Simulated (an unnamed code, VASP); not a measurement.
## Two plane-wave programs on Al

```
Al
1.0
     2.00014   -3.98675   -2.00014
     3.98792   -1.99337    1.98778
    -2.00296   -3.98957    2.00296
Al
6
Direct
  0.83333 0.33333 0.50000
  0.66667 0.66667 0.00000
  0.50000 0.00000 0.50000
  0.33333 0.33333 0.00000
  0.16667 0.66667 0.50000
  0.00000 0.00000 0.00000
```

Alike in both runs: functional r2SCAN; k mesh 8 × 8 × 8; occupations gaussian, width 0.1 eV; no spin polarisation.

The unnamed code relaxed the structure, and its values are those at the end. VASP's run is a single point on that final structure, the one shown.

|  | VASP | unnamed code |
| --- | --- | --- |
| version | VASP 6.6.1 | unnamed code |
| potentials or method | VASP PAW PBE potentials, release 64 (Al) | scalar-relativistic, plane waves, PAW |
| plane-wave cutoff (eV) | 550 | 500 |
| valence electrons in the cell | 18 | 18 |

VASP gave:

| Property | Result |
| --- | --- |
| gap on the k mesh at the Fermi level (eV) | none |
| pressure (GPa) | -0.3 |

Question: What did the unnamed code give for the same quantities?

Answer: gap on the k mesh at the Fermi level (eV): none; pressure (GPa): 0.0.

VASP's potentials were made for PBE, not for r2SCAN. A gap of «none» marks a metal or a gap that the smearing closes. With one functional, cell and mesh, what is left measures potentials, basis and numerics.

Cost of the runs:

|  | unnamed code | VASP |
| --- | --- | --- |
| wall time | 61 s | not given |
| run on | 1 thread | 1 core |
| processor | AMD EPYC 7R43 (Zen 3) | virtual AMD Turin |
| launch command | `dft run input.yaml --threads 1 --pin off --max-ram 2560MiB --backend cpu --events-out ev --progress --plain --runs-dir out` | `mpirun -np 1 vasp_std > vasp.out` |

Each run was timed once on a shared host, so it is rough. The unnamed code's time covers its whole relaxation, of 3 steps. The unnamed code was a development build.
